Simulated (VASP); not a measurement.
Write the native input for VASP 6.6.1 that does the following.

| Item | Value |
| --- | --- |
| Task | single point |
| Functional | LDA |
| Potentials or basis | VASP PAW LDA potentials, release 64 (Co, O) |
| Cutoff | 520 eV |
| k mesh | 8 × 8 × 8 |
| Occupations | gaussian, width 0.05 eV |
| Spin | no spin polarisation |
| Hubbard terms | Co d U = 4.0 eV |
| Dipole correction | no |
| Further INCAR settings | ALGO = Normal; EDIFF = 1e-07; NBANDS = 14 |

The structure of CoO lies in POSCAR:

```
CoO
1.0
    0.0000000000      2.1315016600      2.1315016600
    2.1315016600      0.0000000000      2.1315016600
    2.1315016600      2.1315016600      0.0000000000
Co O
1 1
Direct
    0.0000000000      0.0000000000      0.0000000000
    0.5000000000      0.5000000000      0.5000000000
```

These files were run (other wordings do the same):

INCAR

```
SYSTEM = CoO
  PREC = Accurate
  ENCUT = 520
  EDIFF = 1E-7
  ISMEAR = 0
  SIGMA = 0.05
  LREAL = .FALSE.
  LASPH = .TRUE.
  NELM = 150
  ALGO = Normal
  ISIF = 2
  LWAVE = .FALSE.
  LCHARG = .FALSE.
  LMAXMIX = 4
  LDAU = .TRUE.
  LDAUTYPE = 2
  LDAUL = 2 -1
  LDAUU = 4 0
  LDAUJ = 0 0
  LDAUPRINT = 1
  GGA = CA
  NBANDS = 14
```

KPOINTS

```
Automatic mesh
0
G
  8 8 8
  0 0 0
```

Potentials or basis: VASP PAW LDA potentials, release 64 (Co, O).

The run is started by

```bash
$ cat potpaw_LDA.64/Co/POTCAR potpaw_LDA.64/O/POTCAR > POTCAR
$ mpirun -np 1 vasp_std > vasp.out
```

Results of the run:

```
Pressure : -37.6 GPa
```

Caveat: an odd number of electrons without spin polarisation forces a metal; a magnetic or distorted state may lie lower; the run has no spin polarisation; U without spin polarisation on a metal has little footing.

Wall time 9.6 s on 1 thread of Intel Xeon 8259CL (shared host), peak memory 0.13 GiB.
